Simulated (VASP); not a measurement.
A run of VASP 6.6.1 is set up as follows.

INCAR

```
SYSTEM = Al14SiO24
  PREC = Accurate
  ENCUT = 520
  EDIFF = 1E-6
  ISMEAR = -1
  SIGMA = 0.01
  LREAL = Auto
  LASPH = .TRUE.
  NELM = 120
  ALGO = Normal
  ISIF = 2
  LWAVE = .FALSE.
  LCHARG = .FALSE.
  GGA = CA
  NBANDS = 120
  NELECT = 192.0
  GGA_COMPAT = .FALSE.
```

File KPOINTS:

```
Automatic mesh
0
Gamma
  1 1 1
  0.25 0.25 0.25
```

File POSCAR:

```
Al14SiO24
1.0
    2.4039417600      1.3879164200      4.3742070900
   -4.8078835200      2.7758328500      8.7484141900
    0.0000000000     -5.5516656900      8.7484141900
Si Al O
1 14 24
Direct
    0.8471620000      0.4127340000      0.4208673600
    0.1458547700      0.0683445900      0.0793998600
    0.3108095000      0.1841485900      0.1876395000
    0.6513052300      0.3221137800      0.8268970400
    0.8504859700      0.4242620100      0.9329859900
    0.1418300600      0.0790623800      0.5754836100
    0.3546030300      0.1902081000      0.6566123200
    0.6582060200      0.8224131500      0.3217196600
    0.8539744400      0.9315290900      0.4235937900
    0.1645641600      0.5751378200      0.0725537700
    0.3843809400      0.6493400000      0.1884537900
    0.6381573000      0.8281571500      0.8277801100
    0.8502256600      0.9273670900      0.9269241400
    0.1488559400      0.5764096800      0.5777379200
    0.3525595300      0.6788038900      0.6746940100
    0.4451182400      0.0279408100      0.3762349200
    0.9753459200      0.1088335400      0.2718453100
    0.0698237900      0.3817373600      0.2264881400
    0.7434526500      0.2224894500      0.0308116200
    0.1938687000      0.2850483700      0.4834219200
    0.5562919000      0.4888624600      0.1080306800
    0.4424195200      0.0303605300      0.8742189000
    0.9422036200      0.1228892500      0.7855748100
    0.0559524100      0.3773664400      0.7232541800
    0.7478131600      0.2256338000      0.5360892500
    0.2503176500      0.2796882900      0.9732933000
    0.5629510800      0.4696278900      0.6233440200
    0.4581521300      0.5344137300      0.3845512100
    0.9443413800      0.6132887900      0.2908484700
    0.0671305600      0.8623349500      0.2229422000
    0.7566559700      0.7205493700      0.0285811500
    0.2515467100      0.7806909800      0.4753922600
    0.5701228400      0.9647951400      0.1243687800
    0.4421706300      0.5294132200      0.8709661300
    0.9442016800      0.6282455100      0.7765277800
    0.0549191600      0.8778214600      0.7210823500
    0.7514747800      0.7233933200      0.5307513600
    0.2450159400      0.7837211200      0.9668397500
    0.5552751500      0.9778484200      0.6228756900
```

Potentials or basis: VASP PAW LDA potentials, release 64 (Si, Al, O).

Run with:

```console
$ cat potpaw_LDA.64/Si/POTCAR potpaw_LDA.64/Al/POTCAR potpaw_LDA.64/O/POTCAR > POTCAR
$ mpirun -np 1 vasp_std > vasp.out
```

Predict the largest force.

0.361 eV/Å.

Forces in eV/Å, atoms in the order of the input:
```
Si   0.025  0.031 -0.049
Al  -0.019 -0.009  0.042
Al  -0.044 -0.019 -0.021
Al   0.003 -0.017  0.030
Al   0.002 -0.027  0.004
Al   0.000  0.007  0.019
Al  -0.002  0.043 -0.028
Al  -0.005  0.006  0.029
Al  -0.024  0.006  0.003
Al   0.026 -0.008  0.014
Al   0.050 -0.022 -0.012
Al  -0.007  0.001  0.020
Al   0.005  0.000 -0.001
Al   0.003  0.003  0.016
Al  -0.009  0.004 -0.020
O    0.100 -0.023 -0.013
O    0.306  0.119 -0.102
O   -0.022 -0.019  0.163
O   -0.043  0.120 -0.019
O   -0.077 -0.315 -0.158
O   -0.260  0.191 -0.099
O    0.129 -0.022  0.001
O    0.028  0.081 -0.029
O   -0.057 -0.069 -0.002
O   -0.006  0.011  0.195
O    0.048 -0.055  0.001
O   -0.090  0.006 -0.032
O    0.025  0.002  0.180
O    0.018  0.056 -0.056
O   -0.062 -0.091 -0.007
O   -0.049  0.088  0.011
O    0.059 -0.094  0.002
O   -0.061 -0.003 -0.030
O    0.092  0.007 -0.002
O    0.056  0.095 -0.002
O   -0.045 -0.085  0.007
O   -0.042  0.076 -0.001
O    0.039 -0.052 -0.044
O   -0.088 -0.023 -0.011
```

Caveat: the k points lie up to 1.22 Å⁻¹ apart, too coarse for converged energies, forces and pressures; the cell carries a net charge on a neutralising background, which shifts energy and pressure.

Cost: the LDA single point behind this (39 atoms in its input) needed 2.3 min of wall time on one MPI rank of Intel Xeon 8481C. The host was shared with other jobs, which can slow a run.
